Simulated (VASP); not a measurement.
# Cd2Te (P4_2/nnm) in VASP: single point with PBE

Aim: the single point of Cd2Te with PBE.

Everything below comes from runs of VASP 6.6.1. Logs are shortened: lines on timing, memory, paths and dates and some standing lists are left out, and cuts for length are marked.

### Step 1. The cell of the first run

Symmetry: P4_2/nnm, No. 134, tetragonal system. The conventional cell has a = 4.559 Å, b = 4.559 Å, c = 9.723 Å, α = 90.00°, β = 90.00°, γ = 90.00°. Cd (site symmetry 2/m) has 2 Te at 2.92 Å and 4 Cd at 3.22 Å within 3.8 Å. Te (site symmetry -42m) has 4 Cd at 2.92 Å within 3.8 Å.

The cell was generated, and may not be a known phase.

### Step 2. Single point, PBE

INCAR reads:

```
ALGO = Normal ; EDIFF = 1E-6
ENCUT = 500 ; GGA = PE
GGA_COMPAT = False ; ISIF = 2
ISMEAR = 0 ; LASPH = True
LCHARG = False ; LREAL = False
LWAVE = False ; NBANDS = 39
NELM = 120 ; PREC = Accurate
SIGMA = 0.2
```

KPOINTS reads:

```
k-points
0
Gamma
  3 3 3
```

POSCAR reads:

```
Cd2Te
1.0
    4.5594499722      0.0000000000      0.0000000000
    0.0000000000      4.5594499722      0.0000000000
    0.0000000000      0.0000000000      9.7225381452
Cd Te
4 2
Direct
    0.7500000000      0.7500000000      0.2500000000
    0.2500000000      0.2500000000      0.2500000000
    0.7500000000      0.2500000000      0.7500000000
    0.2500000000      0.7500000000      0.7500000000
    0.0000000000      0.0000000000      0.0000000000
    0.5000000000      0.5000000000      0.5000000000
```

Potentials or basis: VASP PAW PBE potentials, release 64 (Cd, Te).

The run is started by

```bash
$ cat potpaw_PBE.64/Cd/POTCAR potpaw_PBE.64/Te/POTCAR > POTCAR
$ mpirun -np 1 vasp_std > vasp.out
```

OUTCAR:

```text
EDIFF = 1E-6
   ENCUT = 500
   GGA = PE
   ISIF = 2
   ISMEAR = 0
   LASPH = True
   LREAL = False
   NELM = 120
   PREC = Accurate

 ion  position               nearest neighbor table
   1  0.750  0.750  0.250-   5 2.92   6 2.92   2 3.22   2 3.22   2 3.22   2 3.22
   2  0.250  0.250  0.250-   5 2.92   6 2.92   1 3.22   1 3.22   1 3.22   1 3.22
   3  0.750  0.250  0.750-   5 2.92   6 2.92   4 3.22   4 3.22   4 3.22   4 3.22
   4  0.250  0.750  0.750-   5 2.92   6 2.92   3 3.22   3 3.22   3 3.22   3 3.22
   5  0.000  0.000  0.000-   1 2.92   2 2.92   3 2.92   4 2.92
   6  0.500  0.500  0.500-   1 2.92   2 2.92   3 2.92   4 2.92

  LATTYP: Found a simple tetragonal cell.
 ALAT       =     4.5594499722
 C/A-ratio  =     2.1323927677

  Lattice vectors:

 A1 = (   4.5594499722,   0.0000000000,   0.0000000000)
 A2 = (   0.0000000000,   4.5594499722,   0.0000000000)
 A3 = (   0.0000000000,   0.0000000000,   9.7225381452)

Analysis of symmetry for initial positions (statically):
=====================================================================
 Subroutine PRICEL returns:
 Original cell was already a primitive cell.

 Routine SETGRP: Setting up the symmetry group for a
 simple tetragonal supercell.

 Subroutine GETGRP returns: Found 16 space group operations
 (whereof  8 operations were pure point group operations)
 out of a pool of 16 trial point group operations.

The static configuration has the point symmetry D_2d.
 The point group associated with its full space group is D_4h.

Analysis of symmetry for dynamics (positions and initial velocities):
=====================================================================
 Subroutine PRICEL returns:
 Original cell was already a primitive cell.

 Routine SETGRP: Setting up the symmetry group for a
 simple tetragonal supercell.

 Subroutine GETGRP returns: Found 16 space group operations
 (whereof  8 operations were pure point group operations)
 out of a pool of 16 trial point group operations.

The dynamic configuration has the point symmetry D_2d.
 The point group associated with its full space group is D_4h.

 Subroutine INISYM returns: Found 16 space group operations
 (whereof  8 operations are pure point group operations),
 and found     1 'primitive' translations

----------------------------------------------------------------------------------------

                                     Primitive cell

  volume of cell :     202.1178

  direct lattice vectors                    reciprocal lattice vectors
     4.559449972  0.000000000  0.000000000     0.219324701  0.000000000  0.000000000
     0.000000000  4.559449972  0.000000000     0.000000000  0.219324701  0.000000000
     0.000000000  0.000000000  9.722538145     0.000000000  0.000000000  0.102853801

  length of vectors
     4.559449972  4.559449972  9.722538145     0.219324701  0.219324701  0.102853801

  position of ions in fractional coordinates (direct lattice)
     0.750000000  0.750000000  0.250000000
     0.250000000  0.250000000  0.250000000
     0.750000000  0.250000000  0.750000000
     0.250000000  0.750000000  0.750000000
     0.000000000  0.000000000  0.000000000
     0.500000000  0.500000000  0.500000000

  ion indices of the primitive-cell ions
   primitive index   ion index
                 1           1
                 2           2
                 3           3
                 4           4
                 5           5
                 6           6

----------------------------------------------------------------------------------------

 KPOINTS: k-points

Automatic generation of k-mesh.
 Grid dimensions read from file:
 generate k-points for:    3    3    3

 Generating k-lattice:

  Cartesian coordinates                     Fractional coordinates (reciprocal lattice)
     0.073108234  0.000000000  0.000000000     0.333333333  0.000000000  0.000000000
     0.000000000  0.073108234  0.000000000     0.000000000  0.333333333  0.000000000
     0.000000000  0.000000000  0.034284600     0.000000000  0.000000000  0.333333333

  Length of vectors
     0.073108234  0.073108234  0.034284600

  Shift w.r.t. Gamma in fractional coordinates (k-lattice)
     0.000000000  0.000000000  0.000000000

 Subroutine IBZKPT returns following result:
 ===========================================

 Found      6 irreducible k-points:

 Following reciprocal coordinates:
            Coordinates               Weight
  0.000000  0.000000  0.000000      1.000000
  0.333333  0.000000  0.000000      4.000000
  0.333333  0.333333  0.000000      4.000000
  0.000000  0.000000  0.333333      2.000000
  0.333333  0.000000  0.333333      8.000000
  0.333333  0.333333  0.333333      8.000000
   k-points           NKPTS =      6   k-points in BZ     NKDIM =      6   number of bands    NBANDS=     39
   number of dos      NEDOS =    301   number of ions     NIONS =      6
   total plane-waves  NPLWV =  93312
   dimension x,y,z NGX =    36 NGY =   36 NGZ =   72
   dimension x,y,z NGXF=    72 NGYF=   72 NGZF=  144
   ions per type =               4   2
   NGX,Y,Z   is equivalent  to a cutoff of  13.13, 13.13, 12.31 a.u.
   NGXF,Y,Z  is equivalent  to a cutoff of  26.25, 26.25, 24.62 a.u.
 SYSTEM =  unknown system
   PREC   = accura    normal or accurate (medium, high low for compatibility)
   ISTART =      0    job   : 0-new  1-cont  2-samecut
   ICHARG =      2    charge: 1-file 2-atom 10-const
   ISPIN  =      1    spin polarized calculation?
   LNONCOLLINEAR =      F non collinear calculations
   LSORBIT =      F    spin-orbit coupling
   LASPH  =      T    aspherical Exc in radial PAW
   ENCUT  =  500.0 eV  36.75 Ry    6.06 a.u.   8.31  8.31 17.73*2*pi/ulx,y,z
   NELM   =    120;   NELMIN=  2; NELMDL= -5     # of ELM steps
   EDIFF  = 0.1E-05   stopping-criterion for ELM
   LREAL  =      F    real-space projection
   EDIFFG = 0.1E-04   stopping-criterion for IOM
   NSW    =      0    number of steps for IOM
   IBRION =     -1    ionic relax: 0-MD 1-quasi-New 2-CG
   NFREE  =      0    steps in history (QN), initial steepest desc. (CG)
   ISIF   =      2    stress and relaxation
   ISYM   =      2    0-nonsym 1-usesym 2-fastsym
   POTIM  = 0.5000    time-step for ionic-motion
   TEBEG  =    0.0;   TEEND  =   0.0 temperature during run
   PSTRESS=    0.0 pullay stress
   NELECT =      60.0000    total number of electrons
   NUPDOWN=      -1.0000    fix difference up-down
   EMIN   =  10.00;   EMAX   =-10.00  energy-range for DOS
   EFERMI =   0.00;   METHOD = LEGACY
   ISMEAR =     0;   SIGMA  =   0.20  broadening in eV -4-tet -1-fermi 0-gaus
   EFERMI_NEDOS =   21; number of points for ismear=-14 and -15
   IALGO  =     38    algorithm
   IMIX   =      4    mixing-type and parameters
     AMIX     =   0.40;   BMIX     =  1.00
     AMIX_MAG =   1.60;   BMIX_MAG =  1.00
  volume/ion in A,a.u.               =      33.69       227.33
  Fermi-wavevector in a.u.,A,eV,Ry     =   1.092087  2.063744 16.227030  1.192653
  Thomas-Fermi vector in A             =   2.228345
   LORBIT       =      0    0 simple, 1 ext, 2 COOP (PROOUT), +10 PAW based schemes
   GGA     = PE    functional components
   LHFCALC =     F    Hartree Fock is set to
   AEXX    =    0.0000 exact exchange contribution
   IVDW    =     0    specifies the selected vdW correction
   LEPSILON=     F    determine dielectric tensor
   LRPA    =     F    only Hartree local field effects (RPA)
 non-spin polarized calculation
 Gauss-broadening in eV      SIGMA  =   0.20
  energy-cutoff  :      500.00
  volume of cell :      202.12
 maximum number of plane-waves:      5191
 NGX is ok and might be reduce to    36

 number of electron      59.9999973 magnetization

 Free energy of the ion-electron system (eV)
  ---------------------------------------------------
  ext. energy  EPLUGINS =         0.00000000
  ---------------------------------------------------
  free energy    TOTEN  =        -8.87454487 eV

  energy without entropy =       -8.81255062  energy(sigma->0) =       -8.84354774

 E-fermi :   2.1538     XC(G=0):  -8.7485

 val. band max:        2.1457366107   @ k =   0.3333   0.3333   0.3333
 cond. band min:       2.3113626540   @ k =   0.3333   0.3333   0.0000
 fundamental gap:      0.1656260433
 Fermi energy:         2.1538338791

 k-point     1 :       0.0000    0.0000    0.0000
  band No.  band energies     occupation
      1      -9.4539      2.00000
      2      -8.8953      2.00000
      3      -7.0428      2.00000
      4      -6.9419      2.00000
      5      -6.7843      2.00000
      6      -6.7843      2.00000
[... 31 lines left out ...]
     38       6.6696      0.00000
     39       7.4872      0.00000

 k-point     2 :       0.3333    0.0000    0.0000
  band No.  band energies     occupation
      1      -9.2347      2.00000
      2      -8.9448      2.00000
      3      -6.8482      2.00000
      4      -6.7288      2.00000
      5      -6.6662      2.00000
      6      -6.6122      2.00000
[... 31 lines left out ...]
     38       7.3762      0.00000
     39       7.5805      0.00000

 k-point     3 :       0.3333    0.3333    0.0000
  band No.  band energies     occupation
      1      -9.0831      2.00000
      2      -8.9328      2.00000
      3      -6.8390      2.00000
      4      -6.7864      2.00000
      5      -6.6161      2.00000
      6      -6.6153      2.00000
[... 31 lines left out ...]
     38       7.0310      0.00000
     39       7.8408      0.00000

 k-point     4 :       0.0000    0.0000    0.3333
  band No.  band energies     occupation
      1      -9.3421      2.00000
      2      -9.0709      2.00000
      3      -6.9783      2.00000
      4      -6.9472      2.00000
      5      -6.7831      2.00000
      6      -6.7831      2.00000
[... 31 lines left out ...]
     38       7.7278      0.00000
     39       7.7278      0.00000

 k-point     5 :       0.3333    0.0000    0.3333
  band No.  band energies     occupation
      1      -9.1701      2.00000
      2      -9.0262      2.00000
      3      -6.7903      2.00000
      4      -6.7380      2.00000
      5      -6.6490      2.00000
      6      -6.6096      2.00000
[... 31 lines left out ...]
     38       7.0573      0.00000
     39       7.6891      0.00000

 k-point     6 :       0.3333    0.3333    0.3333
  band No.  band energies     occupation
      1      -9.1632      2.00000
      2      -8.8229      2.00000
      3      -6.8747      2.00000
      4      -6.7819      2.00000
      5      -6.7412      2.00000
      6      -6.6253      2.00000
[... 31 lines left out ...]
     38       7.6602      0.00000
     39       7.8315      0.00000

------------------------ aborting loop because EDIFF is reached ----------------------------------------

  FORCE on cell =-STRESS in cart. coord.  units (eV):
  Direction    XX          YY          ZZ          XY          YZ          ZX
  --------------------------------------------------------------------------------------
  -------------------------------------------------------------------------------------
  Total        0.1272377      0.1272377      0.2973343      0.0000000      0.0000000     -0.0000000
  in kB        1.0086065      1.0086065      2.3569535      0.0000000      0.0000000     -0.0000000
  external PRESSURE =       1.4580555 kB  Pullay stress =       0.0000000 kB

 VOLUME and BASIS-vectors are now :
 -----------------------------------------------------------------------------
  energy-cutoff  :      500.00
  volume of cell :      202.12
      direct lattice vectors                 reciprocal lattice vectors
     4.559449972  0.000000000  0.000000000     0.219324701  0.000000000  0.000000000
     0.000000000  4.559449972  0.000000000     0.000000000  0.219324701  0.000000000
     0.000000000  0.000000000  9.722538145     0.000000000  0.000000000  0.102853801

 POSITION                                       TOTAL-FORCE (eV/Angst)
 -----------------------------------------------------------------------------------
      3.41959      3.41959      2.43063         0.000000     -0.000000      0.000000
      1.13986      1.13986      2.43063         0.000000      0.000000      0.000000
      3.41959      1.13986      7.29190        -0.000000     -0.000000     -0.000000
      1.13986      3.41959      7.29190        -0.000000     -0.000000     -0.000000
      0.00000      0.00000      0.00000         0.000000      0.000000      0.000000
      2.27972      2.27972      4.86127         0.000000      0.000000      0.000000
 -----------------------------------------------------------------------------------
    total drift:                                0.000000      0.000000      0.000000

  FREE ENERGIE OF THE ION-ELECTRON SYSTEM (eV)
  ---------------------------------------------------
  free  energy   TOTEN  =        -8.8745448669 eV

  energy  without entropy=       -8.8125506207  energy(sigma->0) =       -8.84354774
```

It took 56 s on 1 thread of AMD EPYC (Zen 3), shared host; peak memory 0.26 GiB.

Results:

- Free energy: -8.8745 eV
- Pressure: 0.1 GPa
- Band gap on the k mesh: zero (bands 30 and 31 overlap by 0.77 eV)

Caveat: the k points lie up to 0.46 Å⁻¹ apart, too coarse for converged energies and pressures of a metal; semilocal functionals underestimate gaps, and a narrow one can read as zero; spin-orbit coupling is left out, which moves the levels of the heavy elements.

The gap in the log of VASP goes by the Fermi energy; the results here count the filled bands.